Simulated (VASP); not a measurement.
# ScGa3 (Pm-3m) in VASP: further runs

Runs on ScGa3. Level: LDA. Tasks: single point, relaxation of cell and atoms.

All numbers are computed with VASP 6.6.1; they aren't measurements. Logs are shortened: lines on timing, memory, paths and dates and some standing lists are left out, and cuts for length are marked.

**1. The cell of the first run**

It takes space group Pm-3m (No. 221, cubic). Conventional cell: a = 3.998 Å, b = 3.998 Å, c = 3.998 Å, α = 90.00°, β = 90.00°, γ = 90.00°. Within 3.7 Å of Sc (site symmetry m-3m) lie 12 Ga at 2.83 Å. Within 3.7 Å of Ga (site symmetry 4/mmm) lie 4 Sc at 2.83 Å and 8 Ga at 2.83 Å.

**2. Single point, LDA**

Contents of INCAR:

```
SYSTEM = ScGa3
  PREC = Accurate
  ENCUT = 520
  EDIFF = 1E-7
  ISMEAR = 0
  SIGMA = 0.1
  LREAL = .FALSE.
  LASPH = .TRUE.
  NELM = 100
  ALGO = Normal
  ISIF = 2
  LWAVE = .FALSE.
  LCHARG = .FALSE.
  NBANDS = 33
```

Contents of KPOINTS:

```
regular mesh
0
G
  10 10 10
  0 0 0
```

Contents of POSCAR:

```
ScGa3
1.0
    3.9983072864      0.0000000000      0.0000000000
    0.0000000000      3.9983072864      0.0000000000
    0.0000000000      0.0000000000      3.9983072864
Sc Ga
1 3
Direct
    0.0000000000      0.0000000000      0.0000000000
    0.0000000000      0.5000000000      0.5000000000
    0.5000000000      0.0000000000      0.5000000000
    0.5000000000      0.5000000000      0.0000000000
```

Potentials or basis: VASP PAW LDA potentials, release 64 (Sc_sv, Ga_d).

Run with:

```sh
$ cat potpaw_LDA.64/Sc_sv/POTCAR potpaw_LDA.64/Ga_d/POTCAR > POTCAR
$ mpirun -np 1 vasp_std > vasp.out
```

OUTCAR:

```text
SYSTEM = ScGa3
   PREC = Accurate
   ENCUT = 520
   EDIFF = 1E-7
   ISMEAR = 0
   LREAL = .FALSE.
   LASPH = .TRUE.
   NELM = 100
   ISIF = 2

 ion  position               nearest neighbor table
   1  0.000  0.000  0.000-   2 2.83   3 2.83   4 2.83   2 2.83   3 2.83   2 2.83   4 2.83   2 2.83
                             3 2.83   4 2.83   3 2.83   4 2.83
   2  0.000  0.500  0.500-   1 2.83   3 2.83   4 2.83   1 2.83   4 2.83   1 2.83   3 2.83   1 2.83
                             3 2.83   4 2.83   4 2.83   3 2.83
   3  0.500  0.000  0.500-   1 2.83   2 2.83   4 2.83   1 2.83   4 2.83   2 2.83   4 2.83   4 2.83
                             1 2.83   2 2.83   1 2.83   2 2.83
   4  0.500  0.500  0.000-   1 2.83   2 2.83   3 2.83   2 2.83   3 2.83   1 2.83   3 2.83   3 2.83
                             1 2.83   2 2.83   2 2.83   1 2.83

  LATTYP: Found a simple cubic cell.
 ALAT       =     3.9983072864

  Lattice vectors:

 A1 = (   3.9983072864,   0.0000000000,   0.0000000000)
 A2 = (   0.0000000000,   3.9983072864,   0.0000000000)
 A3 = (   0.0000000000,   0.0000000000,   3.9983072864)

Analysis of symmetry for initial positions (statically):
=====================================================================
 Subroutine PRICEL returns:
 Original cell was already a primitive cell.

 Routine SETGRP: Setting up the symmetry group for a
 simple cubic supercell.

 Subroutine GETGRP returns: Found 48 space group operations
 (whereof 48 operations were pure point group operations)
 out of a pool of 48 trial point group operations.

The static configuration has the point symmetry O_h .

Analysis of symmetry for dynamics (positions and initial velocities):
=====================================================================
 Subroutine PRICEL returns:
 Original cell was already a primitive cell.

 Routine SETGRP: Setting up the symmetry group for a
 simple cubic supercell.

 Subroutine GETGRP returns: Found 48 space group operations
 (whereof 48 operations were pure point group operations)
 out of a pool of 48 trial point group operations.

The dynamic configuration has the point symmetry O_h .

 Subroutine INISYM returns: Found 48 space group operations
 (whereof 48 operations are pure point group operations),
 and found     1 'primitive' translations

----------------------------------------------------------------------------------------

                                     Primitive cell

  volume of cell :      63.9188

  direct lattice vectors                    reciprocal lattice vectors
     3.998307286  0.000000000  0.000000000     0.250105839  0.000000000  0.000000000
     0.000000000  3.998307286  0.000000000     0.000000000  0.250105839  0.000000000
     0.000000000  0.000000000  3.998307286     0.000000000  0.000000000  0.250105839

  length of vectors
     3.998307286  3.998307286  3.998307286     0.250105839  0.250105839  0.250105839

  position of ions in fractional coordinates (direct lattice)
     0.000000000  0.000000000  0.000000000
     0.000000000  0.500000000  0.500000000
     0.500000000  0.000000000  0.500000000
     0.500000000  0.500000000  0.000000000

  ion indices of the primitive-cell ions
   primitive index   ion index
                 1           1
                 2           2
                 3           3
                 4           4

----------------------------------------------------------------------------------------

 KPOINTS: regular mesh

Automatic generation of k-mesh.
 Grid dimensions read from file:
 generate k-points for:   10   10   10

 Generating k-lattice:

  Cartesian coordinates                     Fractional coordinates (reciprocal lattice)
     0.025010584  0.000000000  0.000000000     0.100000000  0.000000000  0.000000000
     0.000000000  0.025010584  0.000000000     0.000000000  0.100000000  0.000000000
     0.000000000  0.000000000  0.025010584     0.000000000  0.000000000  0.100000000

  Length of vectors
     0.025010584  0.025010584  0.025010584

  Shift w.r.t. Gamma in fractional coordinates (k-lattice)
     0.000000000  0.000000000  0.000000000

 Subroutine IBZKPT returns following result:
 ===========================================

 Found     56 irreducible k-points:

 Following reciprocal coordinates:
            Coordinates               Weight
  0.000000  0.000000  0.000000      1.000000
  0.100000  0.000000  0.000000      6.000000
  0.200000  0.000000  0.000000      6.000000
  0.300000  0.000000  0.000000      6.000000
  0.400000  0.000000  0.000000      6.000000
  0.500000  0.000000  0.000000      3.000000
[... 16 lines left out ...]
  0.200000  0.100000  0.100000     24.000000
  0.300000  0.100000  0.100000     24.000000
 [... further k-points ...]
   k-points           NKPTS =     56   k-points in BZ     NKDIM =     56   number of bands    NBANDS=     33
   number of dos      NEDOS =    301   number of ions     NIONS =      4
   total plane-waves  NPLWV =  27000
   dimension x,y,z NGX =    30 NGY =   30 NGZ =   30
   dimension x,y,z NGXF=    60 NGYF=   60 NGZF=   60
   ions per type =               1   3
   NGX,Y,Z   is equivalent  to a cutoff of  12.47, 12.47, 12.47 a.u.
   NGXF,Y,Z  is equivalent  to a cutoff of  24.95, 24.95, 24.95 a.u.
 SYSTEM =  ScGa3
   PREC   = accura    normal or accurate (medium, high low for compatibility)
   ISTART =      0    job   : 0-new  1-cont  2-samecut
   ICHARG =      2    charge: 1-file 2-atom 10-const
   ISPIN  =      1    spin polarized calculation?
   LNONCOLLINEAR =      F non collinear calculations
   LSORBIT =      F    spin-orbit coupling
   LASPH  =      T    aspherical Exc in radial PAW
   ENCUT  =  520.0 eV  38.22 Ry    6.18 a.u.   7.43  7.43  7.43*2*pi/ulx,y,z
   NELM   =    100;   NELMIN=  2; NELMDL= -5     # of ELM steps
   EDIFF  = 0.1E-06   stopping-criterion for ELM
   LREAL  =      F    real-space projection
   EDIFFG = 0.1E-05   stopping-criterion for IOM
   NSW    =      0    number of steps for IOM
   IBRION =     -1    ionic relax: 0-MD 1-quasi-New 2-CG
   NFREE  =      0    steps in history (QN), initial steepest desc. (CG)
   ISIF   =      2    stress and relaxation
   ISYM   =      2    0-nonsym 1-usesym 2-fastsym
   POTIM  = 0.5000    time-step for ionic-motion
   TEBEG  =    0.0;   TEEND  =   0.0 temperature during run
   PSTRESS=    0.0 pullay stress
   NELECT =      50.0000    total number of electrons
   NUPDOWN=      -1.0000    fix difference up-down
   EMIN   =  10.00;   EMAX   =-10.00  energy-range for DOS
   EFERMI =   0.00;   METHOD = LEGACY
   ISMEAR =     0;   SIGMA  =   0.10  broadening in eV -4-tet -1-fermi 0-gaus
   EFERMI_NEDOS =   21; number of points for ismear=-14 and -15
   IALGO  =     38    algorithm
   IMIX   =      4    mixing-type and parameters
     AMIX     =   0.40;   BMIX     =  1.00
     AMIX_MAG =   1.60;   BMIX_MAG =  1.00
  volume/ion in A,a.u.               =      15.98       107.84
  Fermi-wavevector in a.u.,A,eV,Ry     =   1.508419  2.850499 30.957716  2.275328
  Thomas-Fermi vector in A             =   2.618876
   LORBIT       =      0    0 simple, 1 ext, 2 COOP (PROOUT), +10 PAW based schemes
   GGA     = CA    functional components
   LHFCALC =     F    Hartree Fock is set to
   AEXX    =    0.0000 exact exchange contribution
   IVDW    =     0    specifies the selected vdW correction
   LEPSILON=     F    determine dielectric tensor
   LRPA    =     F    only Hartree local field effects (RPA)
 non-spin polarized calculation
 Gauss-broadening in eV      SIGMA  =   0.10
  energy-cutoff  :      520.00
  volume of cell :       63.92
 maximum number of plane-waves:      1751
 NGX is ok and might be reduce to    30

 number of electron      49.9999990 magnetization

 Free energy of the ion-electron system (eV)
  ---------------------------------------------------
  ext. energy  EPLUGINS =         0.00000000
  ---------------------------------------------------
  free energy    TOTEN  =       -19.83333843 eV

  energy without entropy =      -19.82637765  energy(sigma->0) =      -19.82985804

 E-fermi :   6.9368     XC(G=0): -12.1807

 val. band max:        6.8974502712   @ k =   0.3000   0.3000   0.0000
 cond. band min:       6.9378832888   @ k =   0.5000   0.5000   0.1000
 fundamental gap:      0.0404330176
 Fermi energy:         6.9368293811

 k-point     1 :       0.0000    0.0000    0.0000
  band No.  band energies     occupation
      1     -41.5969      2.00000
      2     -20.6462      2.00000
      3     -20.6462      2.00000
      4     -20.6462      2.00000
      5      -8.4879      2.00000
      6      -8.4540      2.00000
[... 25 lines left out ...]
     32      12.0764      0.00000
     33      12.0764      0.00000

 k-point     2 :       0.1000    0.0000    0.0000
  band No.  band energies     occupation
      1     -41.5967      2.00000
      2     -20.6508      2.00000
      3     -20.6460      2.00000
      4     -20.6460      2.00000
      5      -8.4775      2.00000
      6      -8.4509      2.00000
[... 25 lines left out ...]
     32      12.2276      0.00000
     33      12.2286      0.00000

 k-point     3 :       0.2000    0.0000    0.0000
  band No.  band energies     occupation
      1     -41.5962      2.00000
      2     -20.6629      2.00000
      3     -20.6457      2.00000
      4     -20.6457      2.00000
      5      -8.4483      2.00000
      6      -8.4424      2.00000
[... 25 lines left out ...]
     32      12.3415      0.00000
     33      12.3415      0.00000

 k-point     4 :       0.3000    0.0000    0.0000
  band No.  band energies     occupation
      1     -41.5956      2.00000
      2     -20.6778      2.00000
      3     -20.6453      2.00000
      4     -20.6453      2.00000
      5      -8.4313      2.00000
      6      -8.4067      2.00000
[... 673 lines left out ...]
     32      12.4001      0.00000
     33      12.8606      0.00000

 k-point    23 :       0.2000    0.1000    0.1000
  band No.  band energies     occupation
      1     -41.5958      2.00000
      2     -20.6623      2.00000
      3     -20.6503      2.00000
      4     -20.6493      2.00000
      5      -8.4415      2.00000
      6      -8.4187      2.00000
[... 25 lines left out ...]
     32      12.5289      0.00000
     33      12.6150      0.00000

 k-point    24 :       0.3000    0.1000    0.1000
  band No.  band energies     occupation
      1     -41.5952      2.00000
      2     -20.6768      2.00000
      3     -20.6497      2.00000
      4     -20.6487      2.00000
      5      -8.4190      2.00000
      6      -8.3935      2.00000
[... 25 lines left out ...]
     32      12.0476      0.00000
     33      13.1193      0.00000

 [... further k-points ...]
[... 5 lines left out ...]
  --------------------------------------------------------------------------------------
  -------------------------------------------------------------------------------------
  Total        0.1266874      0.1266874      0.1266874     -0.0000000     -0.0000000     -0.0000000
  in kB        3.1755240      3.1755240      3.1755240     -0.0000000     -0.0000000     -0.0000000
  external PRESSURE =       3.1755240 kB  Pullay stress =       0.0000000 kB

 VOLUME and BASIS-vectors are now :
 -----------------------------------------------------------------------------
  energy-cutoff  :      520.00
  volume of cell :       63.92
      direct lattice vectors                 reciprocal lattice vectors
     3.998307286  0.000000000  0.000000000     0.250105839  0.000000000  0.000000000
     0.000000000  3.998307286  0.000000000     0.000000000  0.250105839  0.000000000
     0.000000000  0.000000000  3.998307286     0.000000000  0.000000000  0.250105839

 POSITION                                       TOTAL-FORCE (eV/Angst)
 -----------------------------------------------------------------------------------
      0.00000      0.00000      0.00000         0.000000      0.000000      0.000000
      0.00000      1.99915      1.99915         0.000000      0.000000      0.000000
      1.99915      0.00000      1.99915         0.000000      0.000000      0.000000
      1.99915      1.99915      0.00000         0.000000      0.000000      0.000000
 -----------------------------------------------------------------------------------
    total drift:                                0.000000      0.000000     -0.000000

  FREE ENERGIE OF THE ION-ELECTRON SYSTEM (eV)
  ---------------------------------------------------
  free  energy   TOTEN  =       -19.8333384293 eV

  energy  without entropy=      -19.8263776534  energy(sigma->0) =      -19.82985804
```

Wall time 76 s (1 thread of Intel Xeon Platinum 8488C (Sapphire Rapids), shared host); peak memory 0.22 GiB.

Results:

* Free energy: -19.8333 eV
* Pressure: 0.3 GPa
* Band gap on the k mesh: zero (bands 25 and 26 overlap by 3.63 eV)

Levels at points of the mesh, in eV from the Fermi level:
```csv
k point,band 23,band 24,band 25,band 26,band 27,band 28
"(0.00, 0.00, 0.00)",-2.12,-2.12,-2.12,1.77,1.77,1.77
"(0.50, 0.00, 0.00)",-1.87,-1.38,-1.11,1.53,1.53,1.88
"(0.50, 0.50, 0.00)",-4.63,-0.57,-0.57,1.38,2.01,2.34
"(0.50, 0.50, 0.50)",-4.91,-3.22,-3.22,-3.22,2.62,2.62
```

**3. Relaxation of cell and atoms, LDA**

This run uses another cell than the first one, of 17.17 Å³/atom.

Contents of INCAR:

```
SYSTEM = ScGa3
PREC     = Accurate       ! precision mode
ENCUT    = 600            ! plane-wave cutoff, eV
EDIFF    = 1E-6           ! SCF threshold, eV
ISMEAR   = 0              ! smearing method
SIGMA    = 0.1            ! smearing width, eV
LREAL    = .False.        ! projectors in reciprocal space
LASPH    = .True.         ! aspherical terms in the spheres
NELM     = 100            ! most SCF steps
ALGO     = Normal         ! electronic algorithm
ISIF     = 3              ! what is computed and relaxed
LWAVE    = .False.        ! write WAVECAR
LCHARG   = .False.        ! write CHGCAR
IBRION   = 2              ! ionic algorithm
NSW      = 100            ! ionic steps
EDIFFG   = -0.002         ! ionic threshold
```

Contents of KPOINTS:

```
Automatic mesh
0
Gamma
  10 10 10
  0 0 0
```

Contents of POSCAR:

```
ScGa3
1.0
    4.0950000000      0.0000000000      0.0000000000
    0.0000000000      4.0950000000      0.0000000000
    0.0000000000      0.0000000000      4.0950000000
Sc Ga
1 3
Direct
    0.0000000000      0.0000000000      0.0000000000
    0.0000000000      0.5000000000      0.5000000000
    0.5000000000      0.0000000000      0.5000000000
    0.5000000000      0.5000000000      0.0000000000
```

Potentials or basis: VASP PAW LDA potentials, release 64 (Sc_sv, Ga_d).

Run with:

```sh
$ cat potpaw_LDA.64/Sc_sv/POTCAR potpaw_LDA.64/Ga_d/POTCAR > POTCAR
$ mpirun -np 1 vasp_std > vasp.out
```

Wall time 8.6 min (1 thread of Intel Xeon Platinum 8488C (Sapphire Rapids), shared host); peak memory 0.27 GiB.

Results (log left out):

| Property | Result |
| --- | --- |
| Free energy | -19.8346 eV |
| Relaxed volume | 16.04 Å³/atom |
| Relaxed cell | a = 4.003 Å, b = 4.003 Å, c = 4.003 Å, α = 90.00°, β = 90.00°, γ = 90.00° |
| Space group after relaxing (to 0.1 Å) | Pm-3m (No. 221) |
| Energy gained by relaxing | 20.7 meV/atom |
| Ionic steps | 13 |
| Pressure after relaxing | 0.0 GPa |
| Band gap on the k mesh | zero (bands 25 and 26 overlap by 3.63 eV) |

Step by step:
```tsv
step	energy change (eV)	largest force (eV/Å)	pressure (GPa)	volume (Å³)
1	0.0000	0.0000	-5.42	68.67
2	-0.0778	0.0000	1.57	63.06
3	-0.0830	0.0000	-0.04	64.08
4	-0.0829	0.0000	0.19	63.99
5	-0.0830	0.0000	-0.07	64.16
6	-0.0830	0.0000	-0.03	64.11
7	-0.0830	0.0000	-0.03	64.10
8	-0.0830	0.0000	0.05	64.05
9	-0.0830	0.0000	0.08	64.08
10	-0.0830	0.0000	0.06	64.09
11	-0.0830	0.0000	0.05	64.09
12	-0.0830	0.0000	0.06	64.11
13	-0.0830	0.0000	-0.02	64.15
```

Final structure:
```
Sc Ga
1.0
     4.00305    0.00000    0.00000
     0.00000    4.00305    0.00000
     0.00000    0.00000    4.00305
Sc Ga
1 3
Direct
  0.00000 0.00000 0.00000
  0.00000 0.50000 0.50000
  0.50000 0.00000 0.50000
  0.50000 0.50000 0.00000
```

Levels at points of the mesh, in eV from the Fermi level:
```tsv
k point	band 21	band 22	band 23	band 24	band 25	band 26	band 27	band 28	band 29	band 30
(0.00, 0.00, 0.00)	-3.28	-3.28	-2.11	-2.11	-2.11	1.77	1.77	1.77	3.21	3.79
(0.50, 0.00, 0.00)	-8.44	-1.86	-1.86	-1.37	-1.12	1.53	1.53	1.88	1.96	2.62
(0.50, 0.50, 0.00)	-6.71	-6.71	-4.61	-0.57	-0.57	1.38	2.01	2.34	2.36	3.45
(0.50, 0.50, 0.50)	-5.87	-5.87	-4.89	-3.21	-3.21	-3.21	2.61	2.61	2.61	3.91
```

LDA usually gives volumes a few per cent too small. Zero-point motion and thermal expansion aren't in these numbers.

[end of part 1 of 2]

The gap in the log of VASP goes by the Fermi energy; the results here count the filled bands.